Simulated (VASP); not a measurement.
# ZnCu3 in VASP: further runs

ZnCu3 is run at these levels: PBE; tasks: single point.

Program: VASP 6.6.1. These are calculated values, not measurements. Logs are shortened: lines on timing, memory, paths and dates and some standing lists are left out, and cuts for length are marked.

**1. The cell of the first run**

The cell holds a slab with vacuum, 4 atoms: a = 2.567 Å, b = 2.567 Å, c = 21.444 Å, α = 90.00°, β = 90.00°, γ = 90.00°.

**2. Single point, PBE**

INCAR reads:

```
ALGO = Normal
DIPOL = 0.5 0.5 0.500
EDIFF = 1E-6
ENCUT = 520
GGA = PE
IDIPOL = 3
ISIF = 2
ISMEAR = -1
LASPH = T
LCHARG = F
LDIPOL = T
LREAL = F
LWAVE = F
NBANDS = 30
NELM = 80
PREC = Accurate
SIGMA = 0.1
```

KPOINTS reads:

```
k-points
0
Gamma
  14 14 1
```

POSCAR reads:

```
ZnCu3
1.0
    2.5665139637      0.0000000000      0.0000000000
    0.0000000000      2.5665139637      0.0000000000
    0.0000000000      0.0000000000     21.4444000000
Zn Cu
1 3
Direct
    0.2500000000      0.2500000000      0.3750743292
    0.7500000000      0.7500000000      0.4572841423
    0.2500000000      0.2500000000      0.5427157821
    0.7500000000      0.7500000000      0.6249257460
```

Potentials or basis: VASP PAW PBE potentials, release 64 (Zn, Cu).

Run with:

```sh
$ cat potpaw_PBE.64/Zn/POTCAR potpaw_PBE.64/Cu/POTCAR > POTCAR
$ mpirun -np 1 vasp_std > vasp.out
```

OUTCAR:

```text
EDIFF = 1E-6
   ENCUT = 520
   GGA = PE
   ISIF = 2
   ISMEAR = -1
   LASPH = T
   LREAL = F
   NELM = 80
   PREC = Accurate

 ion  position               nearest neighbor table
   1  0.250  0.250  0.375-   2 2.53   2 2.53   2 2.53   2 2.53
   2  0.750  0.750  0.457-   1 2.53   1 2.53   1 2.53   1 2.53   3 2.58   3 2.58   3 2.58   3 2.58

   3  0.250  0.250  0.543-   4 2.53   4 2.53   4 2.53   4 2.53   2 2.58   2 2.58   2 2.58   2 2.58

   4  0.750  0.750  0.625-   3 2.53   3 2.53   3 2.53   3 2.53

  LATTYP: Found a simple tetragonal cell.
 ALAT       =     2.5665139637
 C/A-ratio  =     8.3554581441

  Lattice vectors:

 A1 = (   2.5665139637,   0.0000000000,   0.0000000000)
 A2 = (   0.0000000000,   2.5665139637,   0.0000000000)
 A3 = (   0.0000000000,   0.0000000000,  21.4444000000)

Analysis of symmetry for initial positions (statically):
=====================================================================
 Subroutine PRICEL returns:
 Original cell was already a primitive cell.

 Routine SETGRP: Setting up the symmetry group for a
 simple tetragonal supercell.

 Subroutine GETGRP returns: Found  8 space group operations
 (whereof  2 operations were pure point group operations)
 out of a pool of 16 trial point group operations.

The static configuration has the point symmetry C_1h.
 The point group associated with its full space group is C_4v.

Analysis of symmetry for dynamics (positions and initial velocities):
=====================================================================
 Subroutine PRICEL returns:
 Original cell was already a primitive cell.

 Routine SETGRP: Setting up the symmetry group for a
 simple tetragonal supercell.

 Subroutine GETGRP returns: Found  8 space group operations
 (whereof  2 operations were pure point group operations)
 out of a pool of 16 trial point group operations.

The dynamic configuration has the point symmetry C_1h.
 The point group associated with its full space group is C_4v.

 Subroutine INISYM returns: Found  8 space group operations
 (whereof  2 operations are pure point group operations),
 and found     1 'primitive' translations

----------------------------------------------------------------------------------------

                                     Primitive cell

  volume of cell :     141.2541

  direct lattice vectors                    reciprocal lattice vectors
     2.566513964  0.000000000  0.000000000     0.389633571  0.000000000  0.000000000
     0.000000000  2.566513964  0.000000000     0.000000000  0.389633571  0.000000000
     0.000000000  0.000000000 21.444400000     0.000000000  0.000000000  0.046632221

  length of vectors
     2.566513964  2.566513964 21.444400000     0.389633571  0.389633571  0.046632221

  position of ions in fractional coordinates (direct lattice)
     0.250000000  0.250000000  0.375074329
     0.750000000  0.750000000  0.457284142
     0.250000000  0.250000000  0.542715782
     0.750000000  0.750000000  0.624925746

  ion indices of the primitive-cell ions
   primitive index   ion index
                 1           1
                 2           2
                 3           3
                 4           4

----------------------------------------------------------------------------------------

 KPOINTS: k-points

Automatic generation of k-mesh.
 Grid dimensions read from file:
 generate k-points for:   14   14    1

 Generating k-lattice:

  Cartesian coordinates                     Fractional coordinates (reciprocal lattice)
     0.027830969  0.000000000  0.000000000     0.071428571  0.000000000  0.000000000
     0.000000000  0.027830969  0.000000000     0.000000000  0.071428571  0.000000000
     0.000000000  0.000000000  0.046632221     0.000000000  0.000000000  1.000000000

  Length of vectors
     0.027830969  0.027830969  0.046632221

  Shift w.r.t. Gamma in fractional coordinates (k-lattice)
     0.000000000  0.000000000  0.000000000

 Subroutine IBZKPT returns following result:
 ===========================================

 Found     36 irreducible k-points:

 Following reciprocal coordinates:
            Coordinates               Weight
  0.000000  0.000000  0.000000      1.000000
  0.071429  0.000000  0.000000      4.000000
  0.142857  0.000000  0.000000      4.000000
  0.214286  0.000000  0.000000      4.000000
  0.285714  0.000000  0.000000      4.000000
  0.357143  0.000000  0.000000      4.000000
[... 16 lines left out ...]
  0.285714  0.214286  0.000000      8.000000
  0.357143  0.214286  0.000000      8.000000
 [... further k-points ...]
   k-points           NKPTS =     36   k-points in BZ     NKDIM =     36   number of bands    NBANDS=     30
   number of dos      NEDOS =    301   number of ions     NIONS =      4
   total plane-waves  NPLWV =  64000
   dimension x,y,z NGX =    20 NGY =   20 NGZ =  160
   dimension x,y,z NGXF=    40 NGYF=   40 NGZF=  320
   ions per type =               1   3
   NGX,Y,Z   is equivalent  to a cutoff of  12.95, 12.95, 12.40 a.u.
   NGXF,Y,Z  is equivalent  to a cutoff of  25.91, 25.91, 24.81 a.u.
 SYSTEM =  unknown system
   PREC   = accura    normal or accurate (medium, high low for compatibility)
   ISTART =      0    job   : 0-new  1-cont  2-samecut
   ICHARG =      2    charge: 1-file 2-atom 10-const
   ISPIN  =      1    spin polarized calculation?
   LNONCOLLINEAR =      F non collinear calculations
   LSORBIT =      F    spin-orbit coupling
   LASPH  =      T    aspherical Exc in radial PAW
   ENCUT  =  520.0 eV  38.22 Ry    6.18 a.u.   4.77  4.77 39.87*2*pi/ulx,y,z
   NELM   =     80;   NELMIN=  2; NELMDL= -5     # of ELM steps
   EDIFF  = 0.1E-05   stopping-criterion for ELM
   LREAL  =      F    real-space projection
[... 7 lines left out ...]
   TEBEG  =    0.0;   TEEND  =   0.0 temperature during run
   PSTRESS=    0.0 pullay stress
   NELECT =      45.0000    total number of electrons
   NUPDOWN=      -1.0000    fix difference up-down
   EMIN   =  10.00;   EMAX   =-10.00  energy-range for DOS
   EFERMI =   0.00;   METHOD = LEGACY
   ISMEAR =    -1;   SIGMA  =   0.10  broadening in eV -4-tet -1-fermi 0-gaus
   EFERMI_NEDOS =   21; number of points for ismear=-14 and -15
   IALGO  =     38    algorithm
   IMIX   =      4    mixing-type and parameters
     AMIX     =   0.40;   BMIX     =  1.00
     AMIX_MAG =   1.60;   BMIX_MAG =  1.00
  volume/ion in A,a.u.               =      35.31       238.31
  Fermi-wavevector in a.u.,A,eV,Ry     =   1.118095  2.112893 17.009132  1.250136
  Thomas-Fermi vector in A             =   2.254723
   LORBIT       =      0    0 simple, 1 ext, 2 COOP (PROOUT), +10 PAW based schemes
   GGA     = PE    functional components
   LHFCALC =     F    Hartree Fock is set to
   AEXX    =    0.0000 exact exchange contribution
   IVDW    =     0    specifies the selected vdW correction
   LEPSILON=     F    determine dielectric tensor
   LRPA    =     F    only Hartree local field effects (RPA)
 non-spin polarized calculation
  energy-cutoff  :      520.00
  volume of cell :      141.25
 maximum number of plane-waves:      3827
 NGX is ok and might be reduce to    20
   NGX =  9   NGY =  9   NGZ = 79

 dipolmoment           0.000000      0.000000     -0.000002 electrons x Angstroem

 number of electron      44.9999943 magnetization

 dipolmoment           0.000000      0.000000      0.008678 electrons x Angstroem

 Free energy of the ion-electron system (eV)
  ---------------------------------------------------
  ext. energy  EPLUGINS =         0.00000000
  ---------------------------------------------------
  free energy    TOTEN  =       -11.39253688 eV

  energy without entropy =      -11.35387374  energy(sigma->0) =      -11.37320531

 E-fermi :  -0.5429     XC(G=0):  -5.2261

 val. band max:       -0.5976563299   @ k =   0.5000   0.2857   0.0000
 cond. band min:      -0.5295142504   @ k =   0.3571   0.3571   0.0000
 fundamental gap:      0.0681420795
 Fermi energy:        -0.5429009830

 k-point     1 :       0.0000    0.0000    0.0000
  band No.  band energies     occupation
      1     -10.1913      2.00000
      2      -8.8418      2.00000
      3      -8.7836      2.00000
      4      -8.0191      2.00000
      5      -7.7391      2.00000
      6      -7.7391      2.00000
[... 22 lines left out ...]
     29       5.6066      0.00000
     30       7.5059      0.00000

 k-point     2 :       0.0714    0.0000    0.0000
  band No.  band energies     occupation
      1     -10.0744      2.00000
      2      -8.7854      2.00000
      3      -8.7416      2.00000
      4      -7.9525      2.00000
      5      -7.7685      2.00000
      6      -7.7363      2.00000
[... 22 lines left out ...]
     29       5.7124      0.00000
     30       7.6239      0.00000

 k-point     3 :       0.1429    0.0000    0.0000
  band No.  band energies     occupation
      1      -9.7379      2.00000
      2      -8.7194      2.00000
      3      -8.5457      2.00000
      4      -7.8729      2.00000
      5      -7.7287      2.00000
      6      -7.7001      2.00000
[... 22 lines left out ...]
     29       6.0285      0.00000
     30       7.9754      0.00000

 k-point     4 :       0.2143    0.0000    0.0000
  band No.  band energies     occupation
      1      -9.2550      2.00000
      2      -8.6166      2.00000
      3      -8.2988      2.00000
      4      -7.9253      2.00000
      5      -7.7190      2.00000
      6      -7.6511      2.00000
[... 22 lines left out ...]
     29       5.8637      0.00000
     30       6.5784      0.00000

 k-point     5 :       0.2857    0.0000    0.0000
  band No.  band energies     occupation
      1      -8.8731      2.00000
      2      -8.4884      2.00000
      3      -8.0912      2.00000
      4      -7.7471      2.00000
      5      -7.6986      2.00000
      6      -7.6933      2.00000
[... 22 lines left out ...]
     29       5.6346      0.00000
     30       6.6969      0.00000
[... 526 lines left out ...]
     29       7.5773      0.00000
     30       7.8187      0.00000

 k-point    22 :       0.2143    0.2143    0.0000
  band No.  band energies     occupation
      1      -8.5536      2.00000
      2      -8.3187      2.00000
      3      -8.1935      2.00000
      4      -7.9538      2.00000
      5      -7.9098      2.00000
      6      -7.4707      2.00000
[... 22 lines left out ...]
     29       6.9335      0.00000
     30       7.4746      0.00000

 k-point    23 :       0.2857    0.2143    0.0000
  band No.  band energies     occupation
      1      -8.4292      2.00000
      2      -8.2439      2.00000
      3      -8.1002      2.00000
      4      -8.0128      2.00000
      5      -7.9252      2.00000
      6      -6.9223      2.00000
[... 22 lines left out ...]
     29       6.6545      0.00000
     30       7.7649      0.00000

 k-point    24 :       0.3571    0.2143    0.0000
  band No.  band energies     occupation
      1      -8.4330      2.00000
      2      -8.2533      2.00000
      3      -8.1146      2.00000
      4      -7.9968      2.00000
      5      -7.8474      2.00000
      6      -6.1226      2.00000
[... 22 lines left out ...]
     29       7.2678      0.00000
     30       7.6885      0.00000

 [... further k-points ...]

------------------------ aborting loop because EDIFF is reached ----------------------------------------

 vacuum level on the upper side and lower side of the slab       (xc-potential included)        -0.066        -0.300

  FORCE on cell =-STRESS in cart. coord.  units (eV):
  Direction    XX          YY          ZZ          XY          YZ          ZX
  --------------------------------------------------------------------------------------
  -------------------------------------------------------------------------------------
  Total        0.4291174      0.4291174      1.0488281      0.0000000      0.0000000      0.0000000
  in kB        4.8672708      4.8672708     11.8963504      0.0000000      0.0000000      0.0000000
  external PRESSURE =       7.2102974 kB  Pullay stress =       0.0000000 kB

 VOLUME and BASIS-vectors are now :
 -----------------------------------------------------------------------------
  energy-cutoff  :      520.00
  volume of cell :      141.25
      direct lattice vectors                 reciprocal lattice vectors
     2.566513964  0.000000000  0.000000000     0.389633571  0.000000000  0.000000000
     0.000000000  2.566513964  0.000000000     0.000000000  0.389633571  0.000000000
     0.000000000  0.000000000 21.444400000     0.000000000  0.000000000  0.046632221

 POSITION                                       TOTAL-FORCE (eV/Angst)
 -----------------------------------------------------------------------------------
      0.64163      0.64163      8.04324        -0.000000     -0.000000     -0.553863
      1.92489      1.92489      9.80618         0.000000      0.000000      0.524962
      0.64163      0.64163     11.63821        -0.000000     -0.000000      0.002832
      1.92489      1.92489     13.40116        -0.000000     -0.000000      0.026069
 -----------------------------------------------------------------------------------
    total drift:                               -0.000000      0.000000      0.000710

  FREE ENERGIE OF THE ION-ELECTRON SYSTEM (eV)
  ---------------------------------------------------
  free  energy   TOTEN  =       -11.3925368821 eV

  energy  without entropy=      -11.3538737376  energy(sigma->0) =      -11.37320531

 vacuum level on the upper side and lower side of the slab         3.836         3.591
```

Wall time 3 min (1 thread of Intel Xeon Platinum 8488C (Sapphire Rapids), shared host); peak memory 0.32 GiB.

What came out:

```
Free energy            : -11.3925 eV
Largest force          : 0.554 eV/Å
Band gap on the k mesh : zero (an odd number of electrons rules out a gap without spin polarisation)
```

Forces in eV/Å, atoms in the order of the input:
```
Zn   0.000  0.000 -0.554
Cu   0.000  0.000  0.525
Cu   0.000  0.000  0.003
Cu   0.000  0.000  0.026
```

Levels at points of the mesh, in eV from the Fermi level:
| k point | band 20 | band 21 | band 22 | band 23 | band 24 | band 25 | band 26 | band 27 |
| --- | --- | --- | --- | --- | --- | --- | --- | --- |
| (0.00, 0.00, 0.00) | -1.99 | -1.60 | -1.60 | -1.49 | -1.13 | 0.77 | 3.90 | 4.32 |
| (0.50, 0.00, 0.00) | -1.62 | -1.60 | -1.30 | -0.43 | -0.06 | 1.23 | 3.21 | 5.12 |
| (0.50, 0.50, 0.00) | -1.13 | 1.49 | 1.49 | 3.78 | 3.78 | 5.25 | 6.17 | 6.76 |

(Part 1 of 2 ends here.)

The gap in the log of VASP goes by the Fermi energy; the results here count the filled bands.